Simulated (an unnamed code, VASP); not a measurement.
## CsAl2: VASP beside the unnamed code

```xyz
6
Lattice="0.0000 4.2393 4.2393 4.2393 0.0000 4.2393 4.2393 4.2393 0.0000" Properties=species:S:1:pos:R:3 pbc="T T T"
Cs    0.0000    0.0000    0.0000
Cs    2.1196    2.1196    2.1196
Al    5.2991    5.2991    5.2991
Al    5.2991    3.1795    3.1795
Al    3.1795    3.1795    5.2991
Al    3.1795    5.2991    3.1795
```

Alike in both runs: task relaxation of cell and atoms; functional PBE; k mesh 4 × 4 × 4; occupations gaussian, width 0.1 eV; no spin polarisation.

```csv
,VASP,unnamed code
version,VASP 6.6.1,unnamed code
potentials or method,"VASP PAW PBE potentials, release 64 (Cs_sv, Al), cutoff 600 eV","scalar-relativistic, plane waves, PAW"
valence electrons in the cell,30,30
```

|  | VASP | unnamed code | unnamed code less VASP |
| --- | --- | --- | --- |
| gap on the k mesh at the Fermi level, each at its own relaxed structure (eV) | none | none | - |
| relaxed volume (Å³/atom) | 29.60 | 29.15 | -0.446 |
| relaxed cell length with the largest relative difference (Å) | 6.309 | 6.277 | -0.0318 |

A gap of «none» marks a metal or a gap that the smearing closes.

Neither program's run includes spin-orbit coupling. Noted on VASP's run: the volume moved by over 15 %.

Run times:

|  | VASP | unnamed code |
| --- | --- | --- |
| wall time | not given | 9.9 s |
| run on | 1 core | 1 thread |
| processor | Intel Xeon 6975P-C (Granite Rapids) | Arm Neoverse V1 |
| launch command | `mpirun -np 1 vasp_std > vasp.out` | `dft run input.yaml --threads 1 --pin off --max-ram 2560MiB --backend cpu --events-out ev --progress --plain --runs-dir out` |

Each run was timed once on a shared host, so it is rough. The unnamed code's time covers its whole relaxation, of 4 steps. The unnamed code was a development build. These times show the scale of the cost.
